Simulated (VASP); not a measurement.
# LaSc (P6_3/mmc) in VASP: notebook

The runs below take LaSc through single point, with LDA.

Program: VASP 6.6.1. These are calculated values, not measurements. Logs are shortened: lines on timing, memory, paths and dates and some standing lists are left out, and cuts for length are marked.

## Step 1: The cell of the first run

The structure is hexagonal, space group P6_3/mmc (No. 194). Conventional cell: a = 3.405 Å, b = 3.405 Å, c = 10.620 Å, α = 90.00°, β = 90.00°, γ = 120.00°. Sc (site symmetry -6m2) has 6 La at 3.30 Å and 6 Sc at 3.41 Å within 4.3 Å. La (site symmetry -3m) has 6 Sc at 3.30 Å and 6 La at 3.41 Å within 4.3 Å.

## Step 2: Single point, LDA

Contents of INCAR:

```
SYSTEM = LaSc
PREC = Accurate
ENCUT = 520
EDIFF = 1E-6
ISMEAR = -1
SIGMA = 0.1
LREAL = .FALSE.
LASPH = .TRUE.
NELM = 80
ALGO = Normal
ISIF = 2
LWAVE = .FALSE.
LCHARG = .FALSE.
GGA = CA
NBANDS = 30
```

Contents of KPOINTS:

```
Automatic mesh
0
G
  6 6 2
  0 0 0
```

Contents of POSCAR:

```
LaSc
1.0
    3.4052268885      0.0000000000      0.0000000000
   -1.7026134442      2.9490129911      0.0000000000
    0.0000000000      0.0000000000     10.6195178605
Sc La
2 2
Direct
    0.3333333333      0.6666666667      0.2500000000
    0.6666666667      0.3333333333      0.7500000000
    0.0000000000      0.0000000000      0.0000000000
    0.0000000000      0.0000000000      0.5000000000
```

Potentials or basis: VASP PAW LDA potentials, release 64 (Sc_sv, La).

The run is started by

```sh
$ cat potpaw_LDA.64/Sc_sv/POTCAR potpaw_LDA.64/La/POTCAR > POTCAR
$ mpirun -np 1 vasp_std > vasp.out
```

OUTCAR:

```text
SYSTEM = LaSc
   PREC = Accurate
   ENCUT = 520
   EDIFF = 1E-6
   ISMEAR = -1
   LREAL = .FALSE.
   LASPH = .TRUE.
   NELM = 80
   ISIF = 2
   GGA = CA

 ion  position               nearest neighbor table
   1  0.333  0.667  0.250-   3 3.30   4 3.30   3 3.30   4 3.30   3 3.30   4 3.30
   2  0.667  0.333  0.750-   3 3.30   4 3.30   3 3.30   4 3.30   3 3.30   4 3.30
   3  0.000  0.000  0.000-   1 3.30   2 3.30   1 3.30   2 3.30   2 3.30   1 3.30
   4  0.000  0.000  0.500-   1 3.30   2 3.30   1 3.30   2 3.30   2 3.30   1 3.30

  LATTYP: Found a hexagonal cell.
 ALAT       =     3.4052268885
 C/A-ratio  =     3.1185933297

  Lattice vectors:

 A1 = (   3.4052268885,   0.0000000000,   0.0000000000)
 A2 = (  -1.7026134442,   2.9490129911,   0.0000000000)
 A3 = (   0.0000000000,   0.0000000000,  10.6195178605)

Analysis of symmetry for initial positions (statically):
=====================================================================
 Subroutine PRICEL returns:
 Original cell was already a primitive cell.

 Routine SETGRP: Setting up the symmetry group for a
 hexagonal supercell.

 Subroutine GETGRP returns: Found 24 space group operations
 (whereof 12 operations were pure point group operations)
 out of a pool of 24 trial point group operations.

The static configuration has the point symmetry D_3d.
 The point group associated with its full space group is D_6h.

Analysis of symmetry for dynamics (positions and initial velocities):
=====================================================================
 Subroutine PRICEL returns:
 Original cell was already a primitive cell.

 Routine SETGRP: Setting up the symmetry group for a
 hexagonal supercell.

 Subroutine GETGRP returns: Found 24 space group operations
 (whereof 12 operations were pure point group operations)
 out of a pool of 24 trial point group operations.

The dynamic configuration has the point symmetry D_3d.
 The point group associated with its full space group is D_6h.

 Subroutine INISYM returns: Found 24 space group operations
 (whereof 12 operations are pure point group operations),
 and found     1 'primitive' translations

----------------------------------------------------------------------------------------

                                     Primitive cell

  volume of cell :     106.6418

  direct lattice vectors                    reciprocal lattice vectors
     3.405226889  0.000000000  0.000000000     0.293666188  0.169548253  0.000000000
[... 79 lines left out ...]
   EDIFF  = 0.1E-05   stopping-criterion for ELM
   LREAL  =      F    real-space projection
   EDIFFG = 0.1E-04   stopping-criterion for IOM
   NSW    =      0    number of steps for IOM
   IBRION =     -1    ionic relax: 0-MD 1-quasi-New 2-CG
   NFREE  =      0    steps in history (QN), initial steepest desc. (CG)
   ISIF   =      2    stress and relaxation
   ISYM   =      2    0-nonsym 1-usesym 2-fastsym
   POTIM  = 0.5000    time-step for ionic-motion
   TEBEG  =    0.0;   TEEND  =   0.0 temperature during run
   PSTRESS=    0.0 pullay stress
   NELECT =      44.0000    total number of electrons
   NUPDOWN=      -1.0000    fix difference up-down
   EMIN   =  10.00;   EMAX   =-10.00  energy-range for DOS
   EFERMI =   0.00;   METHOD = LEGACY
   ISMEAR =    -1;   SIGMA  =   0.10  broadening in eV -4-tet -1-fermi 0-gaus
   EFERMI_NEDOS =   21; number of points for ismear=-14 and -15
   IALGO  =     38    algorithm
   IMIX   =      4    mixing-type and parameters
     AMIX     =   0.40;   BMIX     =  1.00
     AMIX_MAG =   1.60;   BMIX_MAG =  1.00
  volume/ion in A,a.u.               =      26.66       179.91
  Fermi-wavevector in a.u.,A,eV,Ry     =   1.218755  2.303114 20.209613  1.485365
  Thomas-Fermi vector in A             =   2.354031
   LORBIT       =      0    0 simple, 1 ext, 2 COOP (PROOUT), +10 PAW based schemes
   GGA     = CA    functional components
   LHFCALC =     F    Hartree Fock is set to
   AEXX    =    0.0000 exact exchange contribution
   IVDW    =     0    specifies the selected vdW correction
   LEPSILON=     F    determine dielectric tensor
   LRPA    =     F    only Hartree local field effects (RPA)
 non-spin polarized calculation
  energy-cutoff  :      520.00
  volume of cell :      106.64
 maximum number of plane-waves:      2889
 NGX is ok and might be reduce to    28

 number of electron      44.0000005 magnetization

 Free energy of the ion-electron system (eV)
  ---------------------------------------------------
  ext. energy  EPLUGINS =         0.00000000
  ---------------------------------------------------
  free energy    TOTEN  =       -24.48823034 eV

  energy without entropy =      -24.31748271  energy(sigma->0) =      -24.40285653

 E-fermi :   7.2760     XC(G=0): -10.5237

 val. band max:        7.1803062679   @ k =   0.1667  -0.0000   0.0000
 cond. band min:       7.2824752939   @ k =   0.3333   0.3333   0.0000
 fundamental gap:      0.1021690259
 Fermi energy:         7.2759763389

 k-point     1 :       0.0000    0.0000    0.0000
  band No.  band energies     occupation
      1     -41.6131      2.00000
      2     -41.6130      2.00000
      3     -25.0477      2.00000
      4     -25.0354      2.00000
      5     -20.6815      2.00000
      6     -20.6489      2.00000
[... 451 lines left out ...]
     29       9.1594      0.00000
     30       9.1738      0.00000

------------------------ aborting loop because EDIFF is reached ----------------------------------------

  FORCE on cell =-STRESS in cart. coord.  units (eV):
  Direction    XX          YY          ZZ          XY          YZ          ZX
  --------------------------------------------------------------------------------------
  -------------------------------------------------------------------------------------
  Total       -0.0311247     -0.0311247      0.0131445     -0.0000000     -0.0000000      0.0000000
  in kB       -0.4676147     -0.4676147      0.1974814     -0.0000000     -0.0000000      0.0000000
  external PRESSURE =      -0.2459160 kB  Pullay stress =       0.0000000 kB

 VOLUME and BASIS-vectors are now :
 -----------------------------------------------------------------------------
  energy-cutoff  :      520.00
  volume of cell :      106.64
      direct lattice vectors                 reciprocal lattice vectors
     3.405226889  0.000000000  0.000000000     0.293666188  0.169548253  0.000000000
    -1.702613444  2.949012991  0.000000000     0.000000000  0.339096506  0.000000000
     0.000000000  0.000000000 10.619517861     0.000000000  0.000000000  0.094166234

 POSITION                                       TOTAL-FORCE (eV/Angst)
 -----------------------------------------------------------------------------------
     -0.00000      1.96601      2.65488         0.000000     -0.000000      0.000000
      1.70261      0.98300      7.96464        -0.000000      0.000000      0.000000
      0.00000      0.00000      0.00000         0.000000      0.000000      0.000000
      0.00000      0.00000      5.30976         0.000000      0.000000      0.000000
 -----------------------------------------------------------------------------------
    total drift:                               -0.000000      0.000000     -0.000000

  FREE ENERGIE OF THE ION-ELECTRON SYSTEM (eV)
  ---------------------------------------------------
  free  energy   TOTEN  =       -24.4882303381 eV

  energy  without entropy=      -24.3174827132  energy(sigma->0) =      -24.40285653
```

stdout:

```text
POSCAR found type information on POSCAR ScLa
 POSCAR found :  2 types and       4 ions
 scaLAPACK will be used
 LDA part: xc-table for (Slater(with rela. corr.)+CA(PZ))
 , standard interpolation
 POSCAR, INCAR and KPOINTS ok, starting setup
 FFT: planning ... GRIDC
 FFT: planning ... GRID_SOFT
 FFT: planning ... GRID
 WAVECAR not read
 entering main loop
```

It took 1.8 min on 1 thread of Intel Xeon 8259CL, shared host; peak memory 0.19 GiB.

Results:

* Free energy: -24.4882 eV
* Pressure: 0.0 GPa
* Band gap on the k mesh: zero (bands 22 and 23 overlap by 1.23 eV)

Levels at points of the mesh, in eV from the Fermi level:
| k point | band 19 | band 20 | band 21 | band 22 | band 23 | band 24 | band 25 | band 26 |
| --- | --- | --- | --- | --- | --- | --- | --- | --- |
| (0.00, 0.00, 0.00) | -1.88 | -1.69 | 0.62 | 0.64 | 1.22 | 1.24 | 1.26 | 1.35 |
| (0.50, 0.00, 0.00) | -1.87 | -1.28 | -0.92 | -0.77 | 0.42 | 0.66 | 0.85 | 1.07 |
| (0.00, 0.00, 0.50) | -1.64 | -1.64 | 1.03 | 1.03 | 1.29 | 1.29 | 1.32 | 1.35 |
| (0.50, 0.00, 0.50) | -1.82 | -1.82 | -0.96 | -0.96 | 0.75 | 0.75 | 1.11 | 1.11 |

Caveat: spin-orbit coupling is left out, which moves the levels of the heavy elements.

## Step 3: Single point, LDA

Contents of INCAR:

```
SYSTEM = LaSc
PREC     = Accurate       ! precision mode
ENCUT    = 520            ! plane-wave cutoff, eV
EDIFF    = 1E-6           ! SCF threshold, eV
ISMEAR   = -1             ! smearing method
SIGMA    = 0.1            ! smearing width, eV
LREAL    = .False.        ! projectors in reciprocal space
LASPH    = .True.         ! aspherical terms in the spheres
NELM     = 80             ! most SCF steps
ALGO     = Normal         ! electronic algorithm
ISIF     = 2              ! what is computed and relaxed
LWAVE    = .False.        ! write WAVECAR
LCHARG   = .False.        ! write CHGCAR
GGA      = CA             ! functional
NBANDS   = 30             ! bands
```

Contents of KPOINTS:

```
Automatic mesh
0
Gamma
  6 6 2
  0 0 0
```

Contents of POSCAR:

```
LaSc
1.0
    3.4052277294      0.0000000000      0.0000000000
   -1.7026138647      2.9490137193      0.0000000000
    0.0000000000      0.0000000000     10.6195170666
Sc La
2 2
Direct
    0.3333333333      0.6666666667      0.2500000000
    0.6666666667      0.3333333333      0.7500000000
    0.0000000000      0.0000000000      0.0000000000
    0.0000000000      0.0000000000      0.5000000000
```

Potentials or basis: VASP PAW LDA potentials, release 64 (Sc_sv, La).

The run is started by

```sh
$ cat potpaw_LDA.64/Sc_sv/POTCAR potpaw_LDA.64/La/POTCAR > POTCAR
$ mpirun -np 1 vasp_std > vasp.out
```

Run time: 1.9 min. Hardware: 1 thread of Intel Xeon 8259CL, shared host; peak memory 0.19 GiB.

Results (log left out):

```
Free energy            : -24.4882 eV
Pressure               : 0.0 GPa
Band gap on the k mesh : zero (bands 22 and 23 overlap by 1.23 eV)
```

Levels at points of the mesh, in eV from the Fermi level:
```
           k point  band 18  band 19  band 20  band 21  band 22  band 23  band 24  band 25  band 26  band 27
(0.00, 0.00, 0.00)    -2.65    -1.88    -1.69     0.62     0.64     1.22     1.24     1.26     1.35     1.39
(0.50, 0.00, 0.00)    -1.91    -1.87    -1.28    -0.92    -0.77     0.42     0.66     0.85     1.07     1.09
(0.00, 0.00, 0.50)    -3.67    -1.64    -1.64     1.03     1.03     1.29     1.29     1.32     1.35     1.47
(0.50, 0.00, 0.50)    -2.04    -1.82    -1.82    -0.96    -0.96     0.75     0.75     1.11     1.11     1.34
```

Caveat: spin-orbit coupling is left out, which moves the levels of the heavy elements.

The gap in the log of VASP goes by the Fermi energy; the results here count the filled bands.